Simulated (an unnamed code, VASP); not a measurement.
**Two plane-wave programs on Al**

```xyz
5
Lattice="2.8396 0.0000 0.0000 -1.4198 2.4592 0.0000 0.0000 0.0000 25.2741" Properties=species:S:1:pos:R:3 pbc="T T T"
Al    2.1297    0.4099    8.0000
Al   -0.7099    2.0493   10.3185
Al    0.7099    1.2296   12.6371
Al    2.1297    0.4099   14.9556
Al   -0.7099    2.0493   17.2741
```

Alike in both runs: task single point; functional PBEsol; k mesh 15 × 15 × 1; occupations fermi-dirac, width 0.1 eV; no spin polarisation.

```csv
,VASP,unnamed code
version,VASP 6.6.1,unnamed code
potentials or method,"VASP PAW PBE potentials, release 64 (Al)","PAW with the unnamed code's default frozen-core files, scalar-relativistic"
plane-wave cutoff (eV),520,420
valence electrons in the cell,15,15
```

The unnamed code gave:

```
rms of the force components (eV/Å) : 0.041
```

**Question.** Estimate VASP's values.

**Answer.** rms of the force components (eV/Å): 0.042.

VASP's potentials were made for PBE, not for PBEsol. Atom by atom the forces differ by 0.001 eV/Å (rms over components).

How long it took:

|  | VASP | unnamed code |
| --- | --- | --- |
| wall time | not given | 2.1 s |
| run on | 1 core | 2 threads |
| processor | AMD EPYC 7R43 (Zen 3) | Intel Xeon 6975P-C (Granite Rapids) |
| launch command | `mpirun -np 1 vasp_std > vasp.out` | `dft run input.yaml --threads 2 --pin off --max-ram 4096MiB --backend cpu --events-out ev --progress --plain --runs-dir out` |

Each run was timed once on a host shared with other jobs, which can slow it. A time includes anything else that the run computed. The unnamed code was a development build. These times show the scale of the cost.
